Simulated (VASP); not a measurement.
CoSn2: single point with PBEsol

The system is CoSn2.

```
Co Sn
1.0
     6.24817    0.00000    0.00000
     0.00000    6.24817    0.00000
     0.00000    0.00000    5.50547
Co Sn
4 8
Direct
  0.00000 0.00000 0.25000
  0.00000 0.00000 0.75000
  0.50000 0.50000 0.75000
  0.50000 0.50000 0.25000
  0.16633 0.66633 0.00000
  0.33367 0.16633 0.00000
  0.33367 0.83367 0.50000
  0.16633 0.33367 0.50000
  0.66633 0.16633 0.50000
  0.83367 0.66633 0.50000
  0.83367 0.33367 0.00000
  0.66633 0.83367 0.00000
```

This cell differs from its parent crystal: uniaxial strain along c: +2.0 %.

* Program: VASP 6.6.1
* Task: single point
* Functional: PBEsol
* Potentials or basis: VASP PAW PBE potentials, release 64 (Co, Sn_d)
* Cutoff: 520 eV
* k mesh: 6 × 6 × 8
* Occupations: gaussian, width 0.1 eV
* Spin: no spin polarisation

* Pressure: -1.0 GPa
* Largest force: 0.062 eV/Å
* Band gap on the k mesh: zero (bands 74 and 75 overlap by 1.41 eV)

Forces on the atoms (eV/Å):
```
Co   0.000  0.000  0.000
Co   0.000  0.000  0.000
Co   0.000  0.000  0.000
Co   0.000  0.000  0.000
Sn   0.044  0.044  0.000
Sn  -0.044  0.044  0.000
Sn  -0.044 -0.044  0.000
Sn   0.044 -0.044  0.000
Sn   0.044  0.044  0.000
Sn  -0.044  0.044  0.000
Sn  -0.044 -0.044  0.000
Sn   0.044 -0.044  0.000
```

Stress tensor (GPa, compression positive):
```
 0.04  0.00  0.00
 0.00  0.04  0.00
 0.00  0.00 -3.20
```

Levels at points of the mesh, in eV from the Fermi level:
```
           k point  band 71  band 72  band 73  band 74  band 75  band 76  band 77  band 78
(0.00, 0.00, 0.00)    -0.75    -0.63    -0.63     0.15     0.23     0.49     0.49     0.49
(0.50, 0.00, 0.00)    -0.68    -0.68    -0.23    -0.23    -0.07    -0.07     0.39     0.39
(0.50, 0.50, 0.00)    -0.76    -0.76    -0.63    -0.63     0.67     0.67     0.96     0.96
(0.00, 0.00, 0.50)    -0.71    -0.71    -0.29    -0.29    -0.29    -0.29     0.44     0.44
(0.50, 0.00, 0.50)    -0.70    -0.70     0.25     0.25     0.25     0.25     1.82     1.82
(0.50, 0.50, 0.50)    -0.67    -0.67     1.12     1.12     1.12     1.12     1.16     1.16
```

It took 11 min on 1 thread of Intel(R) Xeon(R) 6975P-C (Granite Rapids) (shared host), peak memory 0.74 GiB.

Caveat: the cell differs from its parent crystal (uniaxial strain along c: +2.0 %); the PAW data sets were made with another functional, which shifts forces and pressure a little; spin-orbit coupling is left out, which moves the levels of the heavy elements; the run has no spin polarisation. Spin polarisation is off, so any magnetic state and its effect on volume and gap are missing.
